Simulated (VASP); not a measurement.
# BP in VASP: notebook, part 2 of 2

VASP 6.6.1. Earlier steps stand in the parts before.

### 3 Single point, PBE

INCAR

```
SYSTEM = BP
PREC = Accurate
ENCUT = 420
EDIFF = 1E-6
ISMEAR = 0
SIGMA = 0.02
LREAL = .FALSE.
LASPH = .TRUE.
NELM = 120
ALGO = Normal
ISIF = 2
LWAVE = .FALSE.
LCHARG = .TRUE.
LDIPOL = .TRUE.
IDIPOL = 3
DIPOL = 0.5 0.5 0.500
GGA = PE
LELF = .TRUE.
LVHAR = .TRUE.
LVACPOTAV = .TRUE.
NBANDS = 11
GGA_COMPAT = .FALSE.
NELMDL = -8
```

KPOINTS

```
Automatic mesh
0
G
  12 12 1
  0 0 0
```

POSCAR

```
BP
1.0
    3.2210000000      0.0000000000      0.0000000000
   -1.6105000000      2.7894678256      0.0000000000
    0.0000000000      0.0000000000     28.0000000000
B P
1 1
Direct
    0.3333333333      0.6666666667      0.5153035714
    0.6666666667      0.3333333333      0.4846964286
```

Potentials or basis: VASP PAW PBE potentials, release 64 (B, P).

Launch:

```
> cat potpaw_PBE.64/B/POTCAR potpaw_PBE.64/P/POTCAR > POTCAR
> mpirun -np 1 vasp_std > vasp.out
```

OUTCAR:

```text
SYSTEM = BP
   PREC = Accurate
   ENCUT = 420
   EDIFF = 1E-6
   ISMEAR = 0
   LREAL = .FALSE.
   LASPH = .TRUE.
   NELM = 120
   ISIF = 2
   GGA = PE
   NELMDL = -8

 ion  position               nearest neighbor table
   1  0.333  0.667  0.515-   2 2.05   2 2.05   2 2.05
   2  0.667  0.333  0.485-   1 2.05   1 2.05   1 2.05

  LATTYP: Found a hexagonal cell.
 ALAT       =     3.2210000000
 C/A-ratio  =     8.6929524992

  Lattice vectors:

 A1 = (   3.2210000000,   0.0000000000,   0.0000000000)
 A2 = (  -1.6105000000,   2.7894678256,   0.0000000000)
 A3 = (   0.0000000000,   0.0000000000,  28.0000000000)

Analysis of symmetry for initial positions (statically):
=====================================================================
 Subroutine PRICEL returns:
 Original cell was already a primitive cell.

 Routine SETGRP: Setting up the symmetry group for a
 hexagonal supercell.

 Subroutine GETGRP returns: Found  6 space group operations
 (whereof  6 operations were pure point group operations)
 out of a pool of 24 trial point group operations.

The static configuration has the point symmetry C_3v.
[... 171 lines left out ...]
      3      -3.0721      0.34854
      4      -3.0721      0.34853
      5      -2.3025      0.00000
      6       0.7849      0.00000
      7       1.0523      0.00000
      8       1.3540      0.00000
      9       1.5795      0.00000
     10       1.7104      0.00000
     11       1.7104      0.00000
[... 239 lines left out ...]
 k-point    19 :       0.3333    0.3333    0.0000
  band No.  band energies     occupation
      1     -12.5747      2.00000
      2     -10.2990      2.00000
      3      -8.1274      2.00000
      4      -4.4380      2.00000
      5      -3.0745      0.44192
      6       0.6614      0.00000
      7       4.0862      0.00000
      8       4.8435      0.00000
      9       5.9000      0.00000
     10       6.4569      0.00000
     11       6.8574      0.00000

------------------------ aborting loop because EDIFF is reached ----------------------------------------

  FORCE on cell =-STRESS in cart. coord.  units (eV):
  Direction    XX          YY          ZZ          XY          YZ          ZX
  --------------------------------------------------------------------------------------
  -------------------------------------------------------------------------------------
  Total       -1.5296145     -1.5296145     -4.0083869      0.0000000      0.0000000      0.0000000
  in kB       -9.7414242     -9.7414242    -25.5276067      0.0000000      0.0000000      0.0000000
  external PRESSURE =     -15.0034850 kB  Pullay stress =       0.0000000 kB

 VOLUME and BASIS-vectors are now :
 -----------------------------------------------------------------------------
  energy-cutoff  :      420.00
  volume of cell :      251.58
      direct lattice vectors                 reciprocal lattice vectors
     3.221000000  0.000000000  0.000000000     0.310462589  0.179245659  0.000000000
    -1.610500000  2.789467826  0.000000000     0.000000000  0.358491319  0.000000000
     0.000000000  0.000000000 28.000000000     0.000000000  0.000000000  0.035714286

 POSITION                                       TOTAL-FORCE (eV/Angst)
 -----------------------------------------------------------------------------------
     -0.00000      1.85965     14.42850         0.000000      0.000000     -4.673254
      1.61050      0.92982     13.57150        -0.000000     -0.000000      4.673254
 -----------------------------------------------------------------------------------
    total drift:                                0.000000      0.000000      0.000141

  FREE ENERGIE OF THE ION-ELECTRON SYSTEM (eV)
  ---------------------------------------------------
  free  energy   TOTEN  =       -10.5834043020 eV

  energy  without entropy=      -10.5829585794  energy(sigma->0) =      -10.58318144

 vacuum level on the upper side and lower side of the slab         0.901         1.286
```

OSZICAR:

```text
N       E                     dE             d eps       ncg     rms          rms(c)
DAV:   1     0.439710293089E+02    0.43971E+02   -0.21515E+03   418   0.394E+02
DAV:   2    -0.721963257807E+01   -0.51191E+02   -0.46379E+02   679   0.782E+01
DAV:   3    -0.111325274689E+02   -0.39129E+01   -0.39091E+01   638   0.299E+01
[... 18 lines left out ...]
DAV:  22    -0.105833884842E+02   -0.21184E-04   -0.14976E-06   568   0.397E-03    0.716E-04
DAV:  23    -0.105833982463E+02   -0.97622E-05   -0.34504E-07   580   0.180E-03    0.408E-04
DAV:  24    -0.105834027479E+02   -0.45016E-05   -0.91402E-08   570   0.102E-03    0.450E-04
DAV:  25    -0.105834037836E+02   -0.10357E-05   -0.14518E-08   594   0.465E-04    0.119E-04
DAV:  26    -0.105834043020E+02   -0.51836E-06   -0.37721E-09   515   0.227E-04
   1 F= -.10583404E+02 E0= -.10583181E+02  d E =-.445723E-03
```

Wall time 69 s (1 thread of Intel Xeon (Emerald Rapids), shared host); peak memory 0.32 GiB.

What came out:

```
Free energy            : -10.5834 eV
Largest force          : 4.673 eV/Å
Band gap on the k mesh : zero (bands 4 and 5 overlap by 0.01 eV)
```

Forces on the atoms (eV/Å):
```
B    0.000  0.000 -4.673
P    0.000  0.000  4.673
```

### 4 Single point, PBE

This run uses another cell than the first one.

INCAR

```
PREC = Accurate ; ENCUT = 420
EDIFF = 1E-6 ; ISMEAR = 0
SIGMA = 0.02 ; LREAL = F
LASPH = T ; NELM = 120
ALGO = Normal ; ISIF = 2
LWAVE = F ; LCHARG = F
LDIPOL = T ; IDIPOL = 3
DIPOL = 0.5 0.5 0.500 ; GGA = PE
NBANDS = 11 ; GGA_COMPAT = F
NELMDL = -8
```

KPOINTS

```
Automatic mesh
0
Gamma
  12 12 1
```

POSCAR

```
BP
1.0
    3.4070000000      0.0000000000      0.0000000000
   -1.7035000000      2.9505485507      0.0000000000
    0.0000000000      0.0000000000     28.0000000000
B P
1 1
Direct
    0.3333333333      0.6666666667      0.5076607143
    0.6666666667      0.3333333333      0.4923392857
```

Launch:

```
> cat potpaw_PBE.64/B/POTCAR potpaw_PBE.64/P/POTCAR > POTCAR
> mpirun -np 1 vasp_std > vasp.out
```

Run time: 47 s. Hardware: 1 thread of Intel Xeon (Emerald Rapids), shared host; peak memory 0.33 GiB.

Results (log left out):

| Property | Result |
| --- | --- |
| Free energy | -11.5378 eV |
| Largest force | 1.625 eV/Å |
| Band gap on the k mesh | 1.22 eV |

Forces on the atoms (eV/Å):
```
B    0.000  0.000 -1.625
P    0.000  0.000  1.625
```

Levels at points of the mesh, in eV from the valence-band top:
```tsv
k point	band 2	band 3	band 4	band 5	band 6	band 7
(0.00, 0.00, 0.00)	-3.19	-0.89	-0.89	3.44	4.06	4.68
(0.50, 0.00, 0.00)	-7.10	-2.61	-0.73	1.57	2.89	7.73
```

### 5 Single point, PBE

This run uses another cell than the first one.

INCAR

```
ALGO = Normal
DIPOL = 0.5 0.5 0.500
EDIFF = 1E-6
ENCUT = 420
GGA = PE
GGA_COMPAT = F
IDIPOL = 3
ISIF = 2
ISMEAR = 0
LASPH = T
LCHARG = T
LDIPOL = T
LELF = T
LREAL = F
LVACPOTAV = T
LVHAR = T
LWAVE = F
NBANDS = 11
NELM = 120
NELMDL = -8
PREC = Accurate
SIGMA = 0.02
```

KPOINTS

```
k-points
0
Gamma
  12 12 1
```

POSCAR

```
BP
1.0
    3.3450000000      0.0000000000      0.0000000000
   -1.6725000000      2.8968549757      0.0000000000
    0.0000000000      0.0000000000     28.0000000000
B P
1 1
Direct
    0.3333333333      0.6666666667      0.5051071429
    0.6666666667      0.3333333333      0.4948928571
```

Launch:

```
> cat potpaw_PBE.64/B/POTCAR potpaw_PBE.64/P/POTCAR > POTCAR
> mpirun -np 1 vasp_std > vasp.out
```

It took 2 min on 1 thread of Intel Xeon 8481C, shared host; peak memory 0.32 GiB.

The run converged. Its results:

```
Free energy            : -11.8847 eV
Largest force          : 0.961 eV/Å
Band gap on the k mesh : 1.12 eV
```

Forces on the atoms (eV/Å):
```
B    0.000  0.000 -0.961
P    0.000  0.000  0.961
```

Levels at points of the mesh, in eV from the valence-band top:
| k point | band 1 | band 2 | band 3 | band 4 | band 5 | band 6 | band 7 | band 8 | band 9 |
| --- | --- | --- | --- | --- | --- | --- | --- | --- | --- |
| (0.00, 0.00, 0.00) | -12.79 | -3.50 | -1.29 | -1.29 | 3.69 | 4.43 | 4.59 | 4.59 | 5.17 |
| (0.50, 0.00, 0.00) | -10.32 | -7.60 | -3.09 | -0.82 | 1.55 | 2.76 | 7.87 | 8.47 | 9.28 |

### 6 Single point, PBE

This run uses another cell than the first one.

INCAR

```
SYSTEM = BP
PREC     = Accurate       ! precision mode
ENCUT    = 420            ! plane-wave cutoff, eV
EDIFF    = 1E-6           ! SCF threshold, eV
ISMEAR   = 0              ! smearing method
SIGMA    = 0.02           ! smearing width, eV
LREAL    = .FALSE.        ! projectors in reciprocal space
LASPH    = .TRUE.         ! aspherical terms in the spheres
NELM     = 120            ! most SCF steps
ALGO     = Normal         ! electronic algorithm
ISIF     = 2              ! what is computed and relaxed
LWAVE    = .FALSE.        ! write WAVECAR
LCHARG   = .FALSE.        ! write CHGCAR
LDIPOL   = .TRUE.       
IDIPOL   = 3            
DIPOL    = 0.5 0.5 0.500
GGA      = PE             ! functional
NBANDS   = 11             ! bands
GGA_COMPAT= .FALSE.      
NELMDL   = -8
```

KPOINTS

```
Automatic mesh
0
G
  12 12 1
  0 0 0
```

POSCAR

```
BP
1.0
    2.9730000000      0.0000000000      0.0000000000
   -1.4865000000      2.5746935255      0.0000000000
    0.0000000000      0.0000000000     28.0000000000
B P
1 1
Direct
    0.3333333333      0.6666666667      0.5178571429
    0.6666666667      0.3333333333      0.4821428571
```

Potentials or basis: VASP PAW PBE potentials, release 64 (B, P).

Launch:

```
> cat potpaw_PBE.64/B/POTCAR potpaw_PBE.64/P/POTCAR > POTCAR
> mpirun -np 1 vasp_std > vasp.out
```

Run time: 57 s. Hardware: 1 thread of Intel Xeon 8481C, shared host; peak memory 0.27 GiB.

It converged, with:

| Item | Value |
| --- | --- |
| Free energy | -9.9043 eV |
| Largest force | 3.538 eV/Å |
| Band gap on the k mesh | zero (bands 4 and 5 overlap by 1.47 eV) |

Forces on the atoms (eV/Å):
```
B    0.000  0.000 -3.538
P    0.000  0.000  3.538
```

Levels at points of the mesh, in eV from the Fermi level:
| k point | band 1 | band 2 | band 3 | band 4 | band 5 | band 6 | band 7 | band 8 |
| --- | --- | --- | --- | --- | --- | --- | --- | --- |
| (0.00, 0.00, 0.00) | -14.21 | -5.79 | -0.15 | 1.23 | 1.23 | 3.98 | 4.33 | 4.64 |
| (0.50, 0.00, 0.00) | -10.36 | -8.12 | -2.31 | -1.48 | -0.24 | 3.69 | 5.20 | 7.42 |

### 7 Summary

| cell | gap on the mesh (eV) | largest force (eV/Å) |
| --- | --- | --- |
| a = 3.221, b = 3.221, c = 28.000 Å, angles 90.0, 90.0, 120.0°, 2 atoms, atomic positions A | 1.20 | 1.53 |
| a = 3.221, b = 3.221, c = 28.000 Å, angles 90.0, 90.0, 120.0°, 2 atoms, atomic positions B | none | 4.67 |
| a = 3.407, b = 3.407, c = 28.000 Å, angles 90.0, 90.0, 120.0°, 2 atoms, atomic positions A | 1.22 | 1.62 |
| a = 3.345, b = 3.345, c = 28.000 Å, angles 90.0, 90.0, 120.0°, 2 atoms, atomic positions C | 1.12 | 0.96 |
| a = 2.973, b = 2.973, c = 28.000 Å, angles 90.0, 90.0, 120.0°, 2 atoms, atomic positions D | none | 3.54 |

Alike in all rows: task single point; level PBE; potentials or basis VASP PAW PBE potentials, release 64 (B, P); no spin polarisation; k mesh 12 × 12 × 1; cutoff (eV) 420; smearing gaussian 0.02 eV.

Absolute energies hang on the potentials; compare differences alone.
